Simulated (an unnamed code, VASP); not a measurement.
**Ta: VASP beside the unnamed code**

INCAR

```
SYSTEM = Ta
PREC = Accurate ; ENCUT = 600
EDIFF = 1E-7 ; ISMEAR = 0
SIGMA = 0.1 ; LREAL = .FALSE.
LASPH = .TRUE. ; NELM = 60
ALGO = Normal ; ISIF = 3
LWAVE = .FALSE. ; LCHARG = .FALSE.
GGA = PE ; IBRION = 2
NSW = 100 ; EDIFFG = -0.01
```

KPOINTS

```
Automatic mesh
0
G
  20 20 20
  0 0 0
```

The input POSCAR:

```
Ta
1.0
    2.7527785252      0.0000000000      0.0000000000
    0.0000000000      2.7527785252      0.0000000000
    0.0000000000      0.0000000000      2.7527785252
Ta
1
Direct
    0.0000000000      0.0000000000      0.0000000000
```

Input for the unnamed code:

```yaml
crystal:
  lattice:
    - [2.7527785252, 0.0, 0.0]
    - [0.0, 2.7527785252, 0.0]
    - [0.0, 0.0, 2.7527785252]
  atoms:
    - { symbol: Ta, position: [0.0, 0.0, 0.0] }
basis:
  ecutwfc: 420
kpoints:
  mp_grid: { grid: [20, 20, 20] }
hamiltonian:
  xc: pbe
scf:
  occupations: { method: gaussian, width: 0.1 }
output:
  forces: true
  stress: true
  eigenvalues: true
relax:
  adjacent_minimum: "off"
  f_tol: 0.01
  max_steps: 80
  cell: { stress_tol: 0.05 }
```

Alike in both runs: task relaxation of cell and atoms; functional PBE; k mesh 20 × 20 × 20; occupations gaussian, width 0.1 eV; no spin polarisation.

|  | VASP | unnamed code |
| --- | --- | --- |
| version | VASP 6.6.1 | unnamed code |
| potentials or method | VASP PAW PBE potentials, release 64 (Ta_pv) | scalar-relativistic, plane waves, PAW |
| plane-wave cutoff (eV) | 600 | 420 |
| valence electrons in the cell | 11 | 13 |

```csv
,VASP,unnamed code,unnamed code less VASP
"gap on the k mesh at the Fermi level, each at its own relaxed structure (eV)",none,none,-
relaxed volume (Å³/atom),20.72,20.71,-0.013
relaxed length of the cell vector where the two differ most in proportion (Å),2.747,2.746,-0.0006
```

A gap of «none» marks a metal or a gap that the smearing closes. VASP's potentials hold 11 valence electrons a cell and the unnamed code's 13, so a difference there can come from the potentials and not from the codes.

Spin-orbit coupling is off throughout.
